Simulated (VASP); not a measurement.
# Ga16HN16 (a cell with a defect) in VASP: a series of runs

Ga16HN16 (a cell with a defect) is run at these levels: PBE, r2SCAN; tasks: single point.

Program: VASP 6.6.1. These are calculated values, not measurements. Logs are shortened: lines on timing, memory, paths and dates and some standing lists are left out, and cuts for length are marked.

### 1 The cell of the first run

The cell holds a defect, 33 atoms: a = 6.437 Å, b = 6.437 Å, c = 10.487 Å, α = 90.00°, β = 90.00°, γ = 120.00°.

### 2 Single point, PBE

File INCAR:

```
SYSTEM = Ga16HN16
PREC = Accurate ; ENCUT = 520
EDIFF = 1E-6 ; ISMEAR = 0
SIGMA = 0.01 ; LREAL = Auto
LASPH = .TRUE. ; NELM = 120
ALGO = Normal ; ISIF = 2
LWAVE = .FALSE. ; LCHARG = .FALSE.
GGA = PE ; NBANDS = 166
NELECT = 290.0 ; GGA_COMPAT = .FALSE.
ISYM = -1
```

File KPOINTS:

```
explicit points
1
Reciprocal
  0.25000000   0.25000000   0.25000000 1
```

File POSCAR:

```
Ga16HN16
1.0
    6.4372426901      0.0000000029      0.0000000000
   -3.2186213475      5.5748156985      0.0000000000
    0.0000000000      0.0000000000     10.4870679900
Ga N H
16 16 1
Direct
    0.3303455197      0.1660117031      0.2478378547
    0.1662350258      0.3356208420      0.5001672628
    0.3377558251      0.1663537345      0.7467612756
    0.1574208917      0.3150643703      1.0029068247
    0.3333834813      0.6678922862      0.2540255559
    0.1665163979      0.8347580047      0.4999976855
    0.3365432383      0.6656025160      0.7567806790
    0.1604511540      0.8408979902      1.0007451950
    0.8343516481      0.1667772631      0.2488650872
    0.6656273192      0.3355756712      0.4965606619
    0.8344820585      0.1674237471      0.7470847487
    0.6664846805      0.3346054150      0.9952134163
    0.8347892367      0.6702637003      0.2479122244
    0.6659515435      0.8353882078      0.5001436757
    0.8352517525      0.6636794560      0.7468011995
    0.6873853521      0.8444461103      1.0029568663
    0.3319333522      0.1675372396      0.4378468272
    0.1695920911      0.3427597291      0.1958165496
    0.3433607802      0.1701710184      0.9304593935
    0.1696196670      0.3342600398      0.6877539748
    0.3333386284      0.6681293154      0.4421914926
    0.1699012097      0.8309304008      0.1929189643
    0.3365017180      0.6663115057      0.9439530083
    0.1698761524      0.8319080855      0.6873017145
    0.8330668080      0.1685291806      0.4387844160
    0.6661770238      0.3347917423      0.1870226912
    0.8287489773      0.1736639445      0.9311653714
    0.6684656243      0.3330905554      0.6822723071
    0.8336913506      0.6692951615      0.4379638128
    0.6588095143      0.8316432015      0.1960967776
    0.8314570201      0.6576931049      0.9304597515
    0.6680907861      0.8325367497      0.6877502073
   -0.0014921688      0.0026055420      0.0652898188
```

Potentials or basis: VASP PAW PBE potentials, release 64 (Ga_d, N, H).

Started as:

```console
$ cat potpaw_PBE.64/Ga_d/POTCAR potpaw_PBE.64/N/POTCAR potpaw_PBE.64/H/POTCAR > POTCAR
$ mpirun -np 1 vasp_std > vasp.out
```

OUTCAR:

```text
SYSTEM = Ga16HN16
   PREC = Accurate
   ENCUT = 520
   EDIFF = 1E-6
   ISMEAR = 0
   LREAL = Auto
   LASPH = .TRUE.
   NELM = 120
   ISIF = 2
   GGA = PE
   NELECT = 290.0
   ISYM = -1

 ion  position               nearest neighbor table
   1  0.330  0.166  0.248-  22 1.96  18 1.96  26 1.98  17 1.99
   2  0.166  0.336  0.500-  21 1.95  25 1.97  20 1.97  17 1.97
   3  0.338  0.166  0.747-  19 1.93  28 1.96  24 1.97  20 1.97
   4  0.157  0.315  0.003-  33 1.86  27 1.99  19 2.00  18 2.03  23 2.05
   5  0.333  0.668  0.254-  18 1.91  30 1.91  22 1.93  21 1.97
   6  0.167  0.835  0.500-  21 1.96  24 1.96  29 1.97  17 1.97
   7  0.337  0.666  0.757-  23 1.96  20 1.98  32 1.99  24 1.99
   8  0.160  0.841  0.001-  31 1.98  19 1.98  22 2.02  23 2.04
   9  0.834  0.167  0.249-  30 1.95  18 1.95  26 1.98  25 1.99
  10  0.666  0.336  0.497-  28 1.95  29 1.96  17 1.96  25 1.96
  11  0.834  0.167  0.747-  27 1.93  32 1.97  20 1.97  28 1.97
  12  0.666  0.335  0.995-  27 1.92  31 1.93  19 1.93  26 2.01
  13  0.835  0.670  0.248-  22 1.96  30 1.96  26 1.98  29 1.99
  14  0.666  0.835  0.500-  21 1.95  25 1.97  32 1.97  29 1.97
  15  0.835  0.664  0.747-  31 1.93  28 1.96  24 1.97  32 1.97
  16  0.687  0.844  0.003-  33 1.85  27 1.99  31 2.00  30 2.03  23 2.05
  17  0.332  0.168  0.438-  10 1.96   6 1.97   2 1.97   1 1.99
  18  0.170  0.343  0.196-   5 1.91   9 1.95   1 1.96   4 2.03
  19  0.343  0.170  0.930-  12 1.93   3 1.93   8 1.98   4 2.00
  20  0.170  0.334  0.688-   2 1.97  11 1.97   3 1.97   7 1.98
  21  0.333  0.668  0.442-   2 1.95  14 1.95   6 1.96   5 1.97
  22  0.170  0.831  0.193-   5 1.93   1 1.96  13 1.96   8 2.02
[... 8 lines left out ...]
  31  0.831  0.658  0.930-  12 1.93  15 1.93   8 1.98  16 2.00
  32  0.668  0.833  0.688-  14 1.97  11 1.97  15 1.97   7 1.99
  33  0.999  0.003  0.065-  16 1.85   4 1.86

IMPORTANT INFORMATION: All symmetrisations will be switched off!
NOSYMM: (Re-)initialisation of all symmetry stuff for point group C_1.

----------------------------------------------------------------------------------------

                                     Primitive cell

  volume of cell :     376.3436

  direct lattice vectors                    reciprocal lattice vectors
     6.437242690  0.000000003  0.000000000     0.155346015  0.089689064  0.000000000
    -3.218621348  5.574815699  0.000000000    -0.000000000  0.179378127  0.000000000
     0.000000000  0.000000000 10.487067990     0.000000000  0.000000000  0.095355537

  length of vectors
     6.437242690  6.437242690 10.487067990     0.179378127  0.179378127  0.095355537

  position of ions in fractional coordinates (direct lattice)
     0.330345520  0.166011703  0.247837855
     0.166235026  0.335620842  0.500167263
     0.337755825  0.166353734  0.746761276
[... 105 lines left out ...]
   TEBEG  =    0.0;   TEEND  =   0.0 temperature during run
   PSTRESS=    0.0 pullay stress
   NELECT =     290.0000    total number of electrons
   NUPDOWN=      -1.0000    fix difference up-down
   EMIN   =  10.00;   EMAX   =-10.00  energy-range for DOS
   EFERMI =   0.00;   METHOD = LEGACY
   ISMEAR =     0;   SIGMA  =   0.01  broadening in eV -4-tet -1-fermi 0-gaus
   EFERMI_NEDOS =   21; number of points for ismear=-14 and -15
   IALGO  =     38    algorithm
   IMIX   =      4    mixing-type and parameters
     AMIX     =   0.40;   BMIX     =  1.00
     AMIX_MAG =   1.60;   BMIX_MAG =  1.00
  volume/ion in A,a.u.               =      11.40        76.96
  Fermi-wavevector in a.u.,A,eV,Ry     =   1.500880  2.836252 30.649043  2.252641
  Thomas-Fermi vector in A             =   2.612323
   LORBIT       =      0    0 simple, 1 ext, 2 COOP (PROOUT), +10 PAW based schemes
   GGA     = PE    functional components
   LHFCALC =     F    Hartree Fock is set to
   AEXX    =    0.0000 exact exchange contribution
   IVDW    =     0    specifies the selected vdW correction
   LEPSILON=     F    determine dielectric tensor
   LRPA    =     F    only Hartree local field effects (RPA)
 non-spin polarized calculation
 Gauss-broadening in eV      SIGMA  =   0.01
  energy-cutoff  :      520.00
  volume of cell :      376.34
 maximum number of plane-waves:     10144
 NGX is ok and might be reduce to    48
   NGX = 23   NGY = 23   NGZ = 39

 number of electron     289.9999963 magnetization

 Free energy of the ion-electron system (eV)
  ---------------------------------------------------
  ext. energy  EPLUGINS =         0.00000000
  ---------------------------------------------------
  free energy    TOTEN  =      -192.55871019 eV

  energy without entropy =     -192.55871019  energy(sigma->0) =     -192.55871019

 E-fermi :   6.3264     XC(G=0): -11.6085

 val. band max:        6.2708679231   @ k =   0.2500   0.2500   0.2500
 cond. band min:       9.0153585568   @ k =   0.2500   0.2500   0.2500
 fundamental gap:      2.7444906337
 Fermi energy:         6.3264158052

 k-point     1 :       0.2500    0.2500    0.2500
  band No.  band energies     occupation
      1     -10.4483      2.00000
      2     -10.2026      2.00000
      3     -10.1694      2.00000
      4     -10.1528      2.00000
      5     -10.0088      2.00000
      6      -9.9936      2.00000
[... 149 lines left out ...]
    156      10.9338      0.00000
    157      11.1711      0.00000
 [bands above 157 left out]

------------------------ aborting loop because EDIFF is reached ----------------------------------------

  FORCE on cell =-STRESS in cart. coord.  units (eV):
  Direction    XX          YY          ZZ          XY          YZ          ZX
  --------------------------------------------------------------------------------------
  -------------------------------------------------------------------------------------
  Total       12.6180911      6.4853311     20.0838724     -5.4368243      0.2776941     -0.5445491
  in kB       53.7179906     27.6094819     85.5014647    -23.1457575      1.1822049     -2.3182654
  external PRESSURE =      55.6096457 kB  Pullay stress =       0.0000000 kB

 VOLUME and BASIS-vectors are now :
 -----------------------------------------------------------------------------
  energy-cutoff  :      520.00
  volume of cell :      376.34
      direct lattice vectors                 reciprocal lattice vectors
     6.437242690  0.000000003  0.000000000     0.155346015  0.089689064  0.000000000
    -3.218621348  5.574815699  0.000000000    -0.000000000  0.179378127  0.000000000
     0.000000000  0.000000000 10.487067990     0.000000000  0.000000000  0.095355537

 POSITION                                       TOTAL-FORCE (eV/Angst)
 -----------------------------------------------------------------------------------
      1.59219      0.92548      2.59909         0.002211      0.000082     -0.007621
     -0.01014      1.87102      5.24529        -0.004464     -0.002163     -0.002621
      1.63879      0.92739      7.83134         0.006514      0.005305     -0.001786
     -0.00072      1.75643      0.03048        -0.001984      0.007376     -0.000092
     -0.00362      3.72338      2.66398         0.005101      0.003016     -0.001315
     -1.61486      4.65362      5.24351         0.005475     -0.005448      0.005655
[... 25 lines left out ...]
      1.62104      4.64124      7.21248        -0.003678      0.000189     -0.002654
      6.41925      0.01453      0.68470        -0.004634     -0.005268      0.008473
 -----------------------------------------------------------------------------------
    total drift:                                0.000032     -0.000936     -0.008775

  FREE ENERGIE OF THE ION-ELECTRON SYSTEM (eV)
  ---------------------------------------------------
  free  energy   TOTEN  =      -192.5587101945 eV

  energy  without entropy=     -192.5587101945  energy(sigma->0) =     -192.55871019
```

Run time: 2.2 min. Hardware: 1 thread of AMD EPYC 9R45 (Zen 5), shared host; peak memory 0.42 GiB.

What came out:

* Free energy: -192.5587 eV
* Largest force: 0.021 eV/Å

Forces in eV/Å, atoms in the order of the input:
```
Ga   0.002  0.000 -0.008
Ga  -0.004 -0.002 -0.003
Ga   0.007  0.005 -0.002
Ga  -0.002  0.007  0.000
Ga   0.005  0.003 -0.001
Ga   0.005 -0.005  0.006
Ga   0.002  0.003 -0.009
Ga  -0.002 -0.001 -0.001
Ga   0.004 -0.001  0.002
Ga   0.001 -0.006  0.010
Ga  -0.001  0.004  0.012
Ga   0.003 -0.002 -0.015
Ga   0.004  0.010 -0.002
Ga  -0.006 -0.002  0.001
Ga   0.004 -0.004  0.010
Ga   0.004  0.006  0.004
N   -0.002  0.001 -0.001
N    0.002  0.011  0.003
N    0.009  0.005  0.003
N    0.000 -0.002  0.002
N   -0.002  0.002 -0.005
N    0.014 -0.010  0.011
N   -0.008 -0.002  0.004
N   -0.005  0.002 -0.005
N    0.001  0.003 -0.001
N   -0.004 -0.004  0.002
N   -0.012  0.007 -0.009
N   -0.005  0.000 -0.006
N    0.000  0.001 -0.003
N   -0.010 -0.007  0.005
N    0.002 -0.019 -0.009
N   -0.004  0.000 -0.003
H   -0.005 -0.005  0.008
```

Levels at points of the mesh, in eV from the Fermi level:
```csv
k point,band 141,band 142,band 143,band 144,band 145,band 146,band 147,band 148,band 149,band 150
"(0.25, 0.25, 0.25)",-2.36,-2.30,-1.87,-1.85,-0.06,2.69,3.39,3.55,3.57,3.66
```

Caveat: the cell carries a net charge on a neutralising background, which shifts energy and pressure; the cell is charged against a uniform background, so pressure and absolute levels hang on convention.

### 3 Single point, PBE

File INCAR:

```
SYSTEM = Ga16HN16
  PREC = Accurate
  ENCUT = 520
  EDIFF = 1E-6
  ISMEAR = 0
  SIGMA = 0.01
  LREAL = Auto
  LASPH = .TRUE.
  NELM = 120
  ALGO = Normal
  ISIF = 2
  LWAVE = .FALSE.
  LCHARG = .TRUE.
  GGA = PE
  LELF = .TRUE.
  LVHAR = .TRUE.
  NELECT = 288.0
  NBANDS = 166
  GGA_COMPAT = .FALSE.
  ISYM = -1
```

KPOINTS is that of step 2.

File POSCAR:

```
Ga16HN16
1.0
    6.4372426901      0.0000000029      0.0000000000
   -3.2186213475      5.5748156985      0.0000000000
    0.0000000000      0.0000000000     10.4870679900
Ga N H
16 16 1
Direct
    0.3337491790      0.1496513433      0.2568583315
    0.1594895390      0.3236716806      0.5009088889
    0.3327265409      0.1505180823      0.7431618011
    0.1568453610      0.3256298476      0.9358730281
    0.3333220238      0.6642217332      0.2554133041
    0.1568383636      0.8220411593      0.4995720144
    0.3340751960      0.6669516722      0.7423827626
    0.1573841616      0.8242695198      1.0008850344
    0.8195675714      0.1502716633      0.2551652158
    0.6611729642      0.3263756560      0.4994882417
    0.8158932544      0.1487108691      0.7422787285
    0.6590340794      0.3257092757      1.0008931263
    0.8287703599      0.6546610417      0.2500919285
    0.6611167300      0.8222583701      0.4989066697
    0.8280861797      0.6549742940      0.7510435687
    0.6602586828      0.8223233953      1.0010780309
    0.3270639056      0.1560957236      0.4430659076
    0.1624356901      0.3217239853      0.2132840334
    0.3282515378      0.1553042023      0.9354937810
    0.1604637686      0.3226149416      0.6948796912
    0.3271643503      0.6576756132      0.4423930984
    0.1624648258      0.8224733416      0.1891257455
    0.3308785065      0.6667706496      0.9346779281
    0.1575005792      0.8206329168      0.6871649704
    0.8258219381      0.1563886081      0.4422328216
    0.6611292880      0.3210286663      0.1891274602
    0.8158066819      0.1515967705      0.9345052334
    0.6626559486      0.3257208012      0.6870831695
    0.8267776430      0.6566032928      0.4376109251
    0.6614520382      0.8220537599      0.1895629833
    0.8262555233      0.6569364127      0.9392626603
    0.6630895285      0.8197442079      0.6866493889
    0.1683025885      0.3174603338      0.1165466877
```

Potentials or basis: VASP PAW PBE potentials, release 64 (Ga_d, N, H).

Started as:

```console
$ cat potpaw_PBE.64/Ga_d/POTCAR potpaw_PBE.64/N/POTCAR potpaw_PBE.64/H/POTCAR > POTCAR
$ mpirun -np 1 vasp_std > vasp.out
```

Run time: 2.6 min. Hardware: 1 thread of AMD EPYC 9R45 (Zen 5), shared host; peak memory 0.42 GiB.

Results (log left out):

```
Free energy   : -207.1129 eV
Largest force : 0.015 eV/Å
```

Forces in eV/Å, atoms in the order of the input:
```
Ga  -0.005  0.001  0.007
Ga   0.005 -0.002 -0.009
Ga   0.007 -0.005 -0.013
Ga   0.003  0.000 -0.001
Ga  -0.005 -0.004  0.008
Ga   0.004 -0.001  0.000
Ga  -0.004  0.010 -0.005
Ga   0.006 -0.003  0.001
Ga  -0.002  0.004  0.007
Ga   0.003 -0.002 -0.001
Ga  -0.009 -0.001 -0.008
Ga   0.005  0.000  0.001
Ga  -0.001  0.001  0.004
Ga   0.001 -0.002 -0.001
Ga  -0.001  0.003 -0.001
Ga   0.003 -0.002  0.000
N    0.001  0.000 -0.003
N   -0.003  0.002 -0.003
N   -0.006  0.003  0.006
N    0.002 -0.002  0.002
N   -0.002  0.003  0.002
N    0.002 -0.001 -0.003
N   -0.002 -0.002  0.009
N    0.003 -0.001  0.004
N   -0.004  0.000  0.001
N    0.002 -0.001 -0.004
N    0.001  0.003  0.008
N    0.002 -0.001  0.002
N   -0.002  0.001 -0.001
N    0.001 -0.001 -0.002
N   -0.004  0.002  0.001
N    0.000  0.000  0.004
H    0.002 -0.001 -0.013
```

Levels at points of the mesh, in eV from the Fermi level:
```
           k point  band 142  band 143  band 144  band 145  band 146  band 147
(0.25, 0.25, 0.25)     -0.48     -0.16     -0.05      4.31      4.70      5.18
```

Caveat: the cell carries a net charge on a neutralising background, which shifts energy and pressure; the cell is charged against a uniform background, so pressure and absolute levels hang on convention.

### 4 Single point, PBE

Changes to INCAR since step 3:

```diff
@@ -16,4 +16,4 @@
   LVHAR = .TRUE.
-  NELECT = 288.0
   NBANDS = 166
+  NELECT = 290.0
   GGA_COMPAT = .FALSE.
```

KPOINTS is that of step 3.

File POSCAR:

```
Ga16HN16
1.0
    6.4372426918      0.0000000000      0.0000000000
   -3.2186213459      5.5748157015      0.0000000000
    0.0000000000      0.0000000000     10.4870679887
Ga N H
16 16 1
Direct
    0.3303455197      0.1660117031      0.2478378547
    0.1662350258      0.3356208420      0.5001672628
    0.3377558251      0.1663537345      0.7467612756
    0.1574208917      0.3150643703      1.0029068247
    0.3333834813      0.6678922862      0.2540255559
    0.1665163979      0.8347580047      0.4999976855
    0.3365432383      0.6656025160      0.7567806790
    0.1604511540      0.8408979902      1.0007451950
    0.8343516481      0.1667772631      0.2488650872
    0.6656273192      0.3355756712      0.4965606619
    0.8344820585      0.1674237471      0.7470847487
    0.6664846805      0.3346054150      0.9952134163
    0.8347892367      0.6702637003      0.2479122244
    0.6659515435      0.8353882078      0.5001436757
    0.8352517525      0.6636794560      0.7468011995
    0.6873853521      0.8444461103      1.0029568663
    0.3319333522      0.1675372396      0.4378468272
    0.1695920911      0.3427597291      0.1958165496
    0.3433607802      0.1701710184      0.9304593935
    0.1696196670      0.3342600398      0.6877539748
    0.3333386284      0.6681293154      0.4421914926
    0.1699012097      0.8309304008      0.1929189643
    0.3365017180      0.6663115057      0.9439530083
    0.1698761524      0.8319080855      0.6873017145
    0.8330668080      0.1685291806      0.4387844160
    0.6661770238      0.3347917423      0.1870226912
    0.8287489773      0.1736639445      0.9311653714
    0.6684656243      0.3330905554      0.6822723071
    0.8336913506      0.6692951615      0.4379638128
    0.6588095143      0.8316432015      0.1960967776
    0.8314570201      0.6576931049      0.9304597515
    0.6680907861      0.8325367497      0.6877502073
   -0.0014921688      0.0026055420      0.0652898188
```

Started as:

```console
$ cat potpaw_PBE.64/Ga_d/POTCAR potpaw_PBE.64/N/POTCAR potpaw_PBE.64/H/POTCAR > POTCAR
$ mpirun -np 1 vasp_std > vasp.out
```

Run time: 2.7 min. Hardware: 1 thread of AMD EPYC 9R45 (Zen 5), shared host; peak memory 0.42 GiB.

Results (log left out):

```yaml
Free_energy: -192.5587 eV
Largest_force: 0.021 eV/Å
```

Forces on the atoms (eV/Å):
```
Ga   0.002  0.000 -0.008
Ga  -0.004 -0.002 -0.003
Ga   0.007  0.005 -0.002
Ga  -0.002  0.007  0.000
Ga   0.005  0.003 -0.001
Ga   0.005 -0.005  0.006
Ga   0.002  0.003 -0.009
Ga  -0.002 -0.001 -0.001
Ga   0.004 -0.001  0.002
Ga   0.001 -0.006  0.010
Ga  -0.001  0.004  0.012
Ga   0.003 -0.002 -0.015
Ga   0.004  0.010 -0.002
Ga  -0.006 -0.002  0.001
Ga   0.004 -0.004  0.010
Ga   0.004  0.006  0.004
N   -0.002  0.001 -0.001
N    0.002  0.011  0.003
N    0.009  0.005  0.003
N    0.000 -0.002  0.002
N   -0.002  0.002 -0.005
N    0.014 -0.010  0.011
N   -0.008 -0.002  0.004
N   -0.005  0.002 -0.005
N    0.001  0.003 -0.001
N   -0.004 -0.004  0.002
N   -0.012  0.007 -0.009
N   -0.005  0.000 -0.006
N    0.000  0.001 -0.003
N   -0.010 -0.007  0.005
N    0.002 -0.019 -0.009
N   -0.004  0.000 -0.003
H   -0.005 -0.005  0.008
```

Levels at points of the mesh, in eV from the Fermi level:
```tsv
k point	band 141	band 142	band 143	band 144	band 145	band 146	band 147	band 148	band 149	band 150
(0.25, 0.25, 0.25)	-2.36	-2.30	-1.87	-1.85	-0.06	2.69	3.39	3.55	3.57	3.66
```

Caveat: the cell carries a net charge on a neutralising background, which shifts energy and pressure; the cell is charged against a uniform background, so pressure and absolute levels hang on convention.

(Continued in part 2 of 2.)
